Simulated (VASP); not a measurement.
# CdS (Fm-3m) in VASP: elastic constants with PBEsol

Aim: the elastic constants of CdS with PBEsol.

All numbers are computed with VASP 6.6.1; they aren't measurements. Logs are shortened: lines on timing, memory, paths and dates and some standing lists are left out, and cuts for length are marked.

## (1) The cell of the first run

The structure is cubic, space group Fm-3m (No. 225). Conventional cell: a = 5.229 Å, b = 5.229 Å, c = 5.229 Å, α = 90.00°, β = 90.00°, γ = 90.00°. Cd (site symmetry m-3m) has 6 S at 2.61 Å within 3.4 Å. Within 3.4 Å of S (site symmetry m-3m) lie 6 Cd at 2.61 Å.

## (2) Elastic constants, PBEsol

Input file INCAR:

```
SYSTEM = CdS
  PREC = Accurate
  ENCUT = 600
  EDIFF = 1E-8
  ISMEAR = -1
  SIGMA = 0.1
  LREAL = .FALSE.
  LASPH = .TRUE.
  NELM = 80
  ALGO = Normal
  ISIF = 3
  LWAVE = .FALSE.
  LCHARG = .FALSE.
  GGA = PS
  IBRION = 6
  NFREE = 2
  POTIM = 0.015
  NSW = 1
```

Input file KPOINTS:

```
regular mesh
0
G
  16 16 16
  0 0 0
```

Input file POSCAR:

```
CdS
1.0
    0.0000000000      2.6143035968      2.6143035968
    2.6143035968      0.0000000000      2.6143035968
    2.6143035968      2.6143035968      0.0000000000
Cd S
1 1
Direct
    0.0000000000      0.0000000000      0.0000000000
    0.5000000000      0.5000000000      0.5000000000
```

Potentials or basis: VASP PAW PBE potentials, release 64 (Cd, S).

Command:

```sh
cat potpaw_PBE.64/Cd/POTCAR potpaw_PBE.64/S/POTCAR > POTCAR
mpirun -np 1 vasp_std > vasp.out
```

OUTCAR:

```text
SYSTEM = CdS
   PREC = Accurate
   ENCUT = 600
   EDIFF = 1E-8
   ISMEAR = -1
   LREAL = .FALSE.
   LASPH = .TRUE.
   NELM = 80
   ISIF = 3
   GGA = PS
   IBRION = 6
   NFREE = 2
   POTIM = 0.015
   NSW = 1

 ion  position               nearest neighbor table
   1  0.000  0.000  0.000-   2 2.61   2 2.61   2 2.61   2 2.61   2 2.61   2 2.61
   2  0.500  0.500  0.500-   1 2.61   1 2.61   1 2.61   1 2.61   1 2.61   1 2.61

  LATTYP: Found a face centered cubic cell.
 ALAT       =     5.2286071936

  Lattice vectors:

 A1 = (   0.0000000000,   2.6143035968,   2.6143035968)
 A2 = (   2.6143035968,   0.0000000000,   2.6143035968)
 A3 = (   2.6143035968,   2.6143035968,   0.0000000000)

Analysis of symmetry for initial positions (statically):
=====================================================================
 Subroutine PRICEL returns:
 Original cell was already a primitive cell.

 Routine SETGRP: Setting up the symmetry group for a
 face centered cubic supercell.

 Subroutine GETGRP returns: Found 48 space group operations
 (whereof 48 operations were pure point group operations)
 out of a pool of 48 trial point group operations.

The static configuration has the point symmetry O_h .

Analysis of symmetry for dynamics (positions and initial velocities):
=====================================================================
 Subroutine PRICEL returns:
 Original cell was already a primitive cell.

 Routine SETGRP: Setting up the symmetry group for a
 face centered cubic supercell.

 Subroutine GETGRP returns: Found 48 space group operations
 (whereof 48 operations were pure point group operations)
 out of a pool of 48 trial point group operations.

The dynamic configuration has the point symmetry O_h .

 Subroutine INISYM returns: Found 48 space group operations
 (whereof 48 operations are pure point group operations),
 and found     1 'primitive' translations

----------------------------------------------------------------------------------------

                                     Primitive cell

  volume of cell :      35.7354

  direct lattice vectors                    reciprocal lattice vectors
     0.000000000  2.614303597  2.614303597    -0.191255522  0.191255522  0.191255522
     2.614303597  0.000000000  2.614303597     0.191255522 -0.191255522  0.191255522
     2.614303597  2.614303597  0.000000000     0.191255522  0.191255522 -0.191255522

  length of vectors
     3.697183603  3.697183603  3.697183603     0.331264282  0.331264282  0.331264282

  position of ions in fractional coordinates (direct lattice)
     0.000000000  0.000000000  0.000000000
     0.500000000  0.500000000  0.500000000

  ion indices of the primitive-cell ions
   primitive index   ion index
                 1           1
                 2           2

----------------------------------------------------------------------------------------

 KPOINTS: regular mesh

Automatic generation of k-mesh.
 Grid dimensions read from file:
 generate k-points for:   16   16   16

 Generating k-lattice:

  Cartesian coordinates                     Fractional coordinates (reciprocal lattice)
    -0.011953470  0.011953470  0.011953470     0.062500000  0.000000000  0.000000000
     0.011953470 -0.011953470  0.011953470     0.000000000  0.062500000  0.000000000
     0.011953470  0.011953470 -0.011953470     0.000000000  0.000000000  0.062500000

  Length of vectors
[... 111 lines left out ...]
  -------------------------------------------------------------------------------------
  Total        2.4127960      2.4127960      2.4127960      0.0000000     -0.0000000      0.0000000
  in kB      108.1765509    108.1765509    108.1765509      0.0000000     -0.0000000      0.0000000
  external PRESSURE =     108.1765509 kB  Pullay stress =       0.0000000 kB
[... 89 lines left out ...]
  FREE ENERGIE OF THE ION-ELECTRON SYSTEM (eV)
  ---------------------------------------------------
  free  energy   TOTEN  =        -6.4883013115 eV

  energy  without entropy=       -6.4839805257  energy(sigma->0) =       -6.48614092

[... ionic steps 4 to 14 ...]

--------------------------------------- Ionic step       15  -------------------------------------------

 number of electron      18.0000001 magnetization

------------------------ aborting loop because EDIFF is reached ----------------------------------------
[... 67 lines left out ...]
--------------------------------------- Ionic step       17  -------------------------------------------

 number of electron      18.0000002 magnetization

 Free energy of the ion-electron system (eV)
  ---------------------------------------------------
  ext. energy  EPLUGINS =         0.00000000
  ---------------------------------------------------
  free energy    TOTEN  =        -6.53038414 eV

  energy without entropy =       -6.52611735  energy(sigma->0) =       -6.52825074

 E-fermi :   4.5490     XC(G=0): -11.2885

 val. band max:        4.3663175441   @ k =   0.0000   0.5000   0.5000
 cond. band min:       4.5643162992   @ k =   0.4375   0.4375   0.0000
 fundamental gap:      0.1979987551
 Fermi energy:         4.5490088157

 k-point     1 :       0.0000    0.0000    0.0000
  band No.  band energies     occupation
      1      -9.6291      2.00000
      2      -3.7172      2.00000
      3      -3.7164      2.00000
      4      -3.7130      2.00000
      5      -3.7130      2.00000
      6      -3.7127      2.00000
      7       3.1928      2.00000
      8       3.1928      2.00000
      9       3.1930      2.00000
     10       5.7305      0.00001
     11      13.4409      0.00000
     12      13.4409      0.00000
     13      13.4411      0.00000
[... 354 lines left out ...]
  band No.  band energies     occupation
      1      -9.5141      2.00000
      2      -3.7801      2.00000
      3      -3.7530      2.00000
      4      -3.7303      2.00000
      5      -3.6947      2.00000
      6      -3.6730      2.00000
      7       2.4137      2.00000
      8       3.0853      2.00000
      9       3.3871      1.99998
     10       6.5925      0.00000
     11      12.5259      0.00000
     12      13.1061      0.00000
     13      13.5356      0.00000

 [... further k-points ...]

------------------------ aborting loop because EDIFF is reached ----------------------------------------

  FORCE on cell =-STRESS in cart. coord.  units (eV):
  Direction    XX          YY          ZZ          XY          YZ          ZX
  --------------------------------------------------------------------------------------
  -------------------------------------------------------------------------------------
  Total        2.4207759      2.4118548      2.4118548      0.0000000      0.0000000      0.0000000
  in kB      108.5343246    108.1343509    108.1343509      0.0000000      0.0000000      0.0000000
  external PRESSURE =     108.2676755 kB  Pullay stress =       0.0000000 kB
[... 17 lines left out ...]
  FREE ENERGIE OF THE ION-ELECTRON SYSTEM (eV)
  ---------------------------------------------------
  free  energy   TOTEN  =        -6.5303841412 eV

  energy  without entropy=       -6.5261173453  energy(sigma->0) =       -6.52825074

 INTERNAL STRAIN TENSORS FROM STRAINED CELLS
 ============================================

 INTERNAL STRAIN TENSOR FOR ION    1 for displacements in x,y,z  (eV/Angst):
          X           Y           Z          XY          YZ          ZX
  --------------------------------------------------------------------------------
  x    -0.00000     0.00000     0.00000    -0.00000     0.00000     0.00000
  y    -0.00000     0.00000    -0.00000     0.00000     0.00000     0.00000
  z     0.00000     0.00000    -0.00000     0.00000     0.00000    -0.00000

 INTERNAL STRAIN TENSORS FROM DISPLACED ATOMS
 ============================================

 INTERNAL STRAIN TENSOR FOR ION    1 for displacements in x,y,z  (eV/Angst):
          X           Y           Z          XY          YZ          ZX
  --------------------------------------------------------------------------------
  x     0.00000     0.00000     0.00000     0.00000     0.00000     0.00000
  y     0.00000     0.00000     0.00000     0.00000     0.00000     0.00000
  z     0.00000     0.00000     0.00000     0.00000     0.00000     0.00000

 INTERNAL STRAIN TENSOR FOR ION    2 for displacements in x,y,z  (eV/Angst):
          X           Y           Z          XY          YZ          ZX
  --------------------------------------------------------------------------------
  x     0.00000     0.00000     0.00000     0.00000     0.00000     0.00000
  y     0.00000     0.00000     0.00000     0.00000     0.00000     0.00000
  z     0.00000     0.00000     0.00000     0.00000     0.00000     0.00000

 Eigenvectors and eigenvalues of the dynamical matrix
 ----------------------------------------------------

   1 f  =    6.122947 THz    38.471613 2PiTHz  204.239541 cm-1    25.322464 meV
             X         Y         Z           dx          dy          dz
      0.000000  0.000000  0.000000     0.000000    0.471832    0.000000
      2.614304  2.614304  2.614304     0.000000   -0.881688    0.000000
[... 21 lines left out ...]
   6 f/i=    0.005008 THz     0.031468 2PiTHz    0.167056 cm-1     0.020712 meV
             X         Y         Z           dx          dy          dz
      0.000000  0.000000  0.000000     0.000000    0.000000    0.881688
      2.614304  2.614304  2.614304     0.000000    0.000000    0.471832

--------------------------------------------------------------------------------------------------------

 ELASTIC MODULI CONTR FROM IONIC RELAXATION (kBar)
 Direction    XX          YY          ZZ          XY          YZ          ZX
 --------------------------------------------------------------------------------
 XX           0.0000      0.0000      0.0000      0.0000      0.0000      0.0000
 YY           0.0000      0.0000      0.0000      0.0000      0.0000      0.0000
 ZZ           0.0000      0.0000      0.0000      0.0000      0.0000      0.0000
 XY           0.0000      0.0000      0.0000      0.0000      0.0000      0.0000
 YZ           0.0000      0.0000      0.0000      0.0000      0.0000      0.0000
 ZX           0.0000      0.0000      0.0000      0.0000      0.0000      0.0000
 --------------------------------------------------------------------------------

 TOTAL ELASTIC MODULI (kBar)
 Direction    XX          YY          ZZ          XY          YZ          ZX
 --------------------------------------------------------------------------------
 XX        2287.1721    683.4367    683.4367      0.0000      0.0000     -0.0000
 YY         683.4367   2287.1721    683.4367      0.0000     -0.0000      0.0000
 ZZ         683.4367    683.4367   2287.1721      0.0000      0.0000      0.0000
 XY           0.0000      0.0000      0.0000    338.1707      0.0000     -0.0000
 YZ           0.0000     -0.0000      0.0000      0.0000    338.1707     -0.0000
 ZX          -0.0000      0.0000      0.0000     -0.0000     -0.0000    338.1707
 --------------------------------------------------------------------------------
```

Run time: 1.5 h. Hardware: 1 thread of Intel Xeon 8259CL, shared host; peak memory 1.1 GiB.

Results:

```yaml
Elastic_constants_C11_C12_C44: 240, 79, 34 GPa
Voigt_bulk_modulus: 133 GPa
Highest_phonon_frequency_at_Γ_LO-TO_splitting_left_out: 204 cm⁻¹
```

Phonon frequencies in cm⁻¹ (negative: imaginary):
```csv
q point,frequencies
"(0.000, 0.000, 0.000)",0 0 0 204 204 204
```

Elastic tensor in Voigt notation (GPa, in the Cartesian axes of the cell as first typed):
```
240  79  79   0   0   0
 79 240  79   0   0   0
 79  79 240   0   0   0
  0   0   0  34   0   0
  0   0   0   0  34   0
  0   0   0   0   0  34
```

Clamped-ion elastic tensor (GPa):
```
240  79  79   0   0   0
 79 240  79   0   0   0
 79  79 240   0   0   0
  0   0   0  34   0   0
  0   0   0   0  34   0
  0   0   0   0   0  34
```

Note on the elastic constants: the cell is under a pressure of 10.8 GPa, the mean of the first three numbers on the first "in kB" line of OUTCAR. With IBRION = 6, VASP's tables follow a convention in which the nine constants of the upper-left block (C11, C12, …, C33) lack the cell's pressure, while stability, moduli and sound speeds follow from the slopes of stress against strain, which include it. So 10.8 GPa was added to those nine, and the others, such as C44, are unchanged. That makes C11 240 GPa in place of 229, and the Voigt bulk modulus 133 GPa in place of 122. The table in the OUTCAR excerpt is as VASP printed it.

Caveat: the cell is under stress, which shifts elastic constants; the PAW data sets were made with another functional, which shifts forces and pressure a little.
